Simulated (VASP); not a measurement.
Wanted: the native input for a VASP 6.6.1 run.

```yaml
Task: single point
Functional: LDA
Potentials_or_basis: VASP PAW LDA potentials, release 64 (Mn_sv, O)
Cutoff: 700 eV
k_mesh: 11 × 11 × 6
Occupations: fermi-dirac, width 0.03 eV
Spin: no spin polarisation
Dipole_correction: no
Further_INCAR_settings: ALGO = Normal; EDIFF = 1e-06; NBANDS = 20
```

The structure of MnO2 lies in POSCAR:

```
MnO2
1.0
    2.7982643040      0.0000000000      0.0000000000
   -1.3991321520      2.4233679738      0.0000000000
    0.0000000000      0.0000000000      4.5074421091
Mn O
1 2
Direct
    0.0000000000      0.0000000000      0.5000000000
    0.6666666667      0.3333333333      0.2937074300
    0.3333333333      0.6666666667      0.7062925700
```

One way to write it, as run:

INCAR

```
SYSTEM = MnO2
ALGO     = Normal         ! electronic algorithm
EDIFF    = 1E-6           ! SCF threshold, eV
ENCUT    = 700            ! plane-wave cutoff, eV
GGA_COMPAT= .FALSE.      
ISIF     = 2              ! what is computed and relaxed
ISMEAR   = -1             ! smearing method
LASPH    = .TRUE.         ! aspherical terms in the spheres
LCHARG   = .FALSE.        ! write CHGCAR
LREAL    = .FALSE.        ! projectors in reciprocal space
LWAVE    = .FALSE.        ! write WAVECAR
NBANDS   = 20             ! bands
NELM     = 120            ! most SCF steps
PREC     = Accurate       ! precision mode
SIGMA    = 0.03           ! smearing width, eV
```

KPOINTS

```
k-points
0
G
  11 11 6
  0 0 0
```

Potentials or basis: VASP PAW LDA potentials, release 64 (Mn_sv, O).

Launch:

```sh
$ cat potpaw_LDA.64/Mn_sv/POTCAR potpaw_LDA.64/O/POTCAR > POTCAR
$ mpirun -np 1 vasp_std > vasp.out
```

It gave:

- Pressure: -6.4 GPa
- Largest force: 0.025 eV/Å
- Band gap on the k mesh: zero (an odd number of electrons rules out a gap without spin polarisation)

Caveat: the stress differs along the axes, from -9 to -2 GPa; an odd number of electrons without spin polarisation forces a metal; a magnetic or distorted state may lie lower; the run has no spin polarisation; semilocal functionals often make such compounds metallic where correlation or magnetic order opens a gap, which also shifts bond lengths.

Wall time 59 s on 1 thread of Intel(R) Xeon(R) Platinum 8259CL CPU @ 2.50GHz (Skylake/Cascade Lake), with other jobs on the host, peak memory 0.19 GiB.
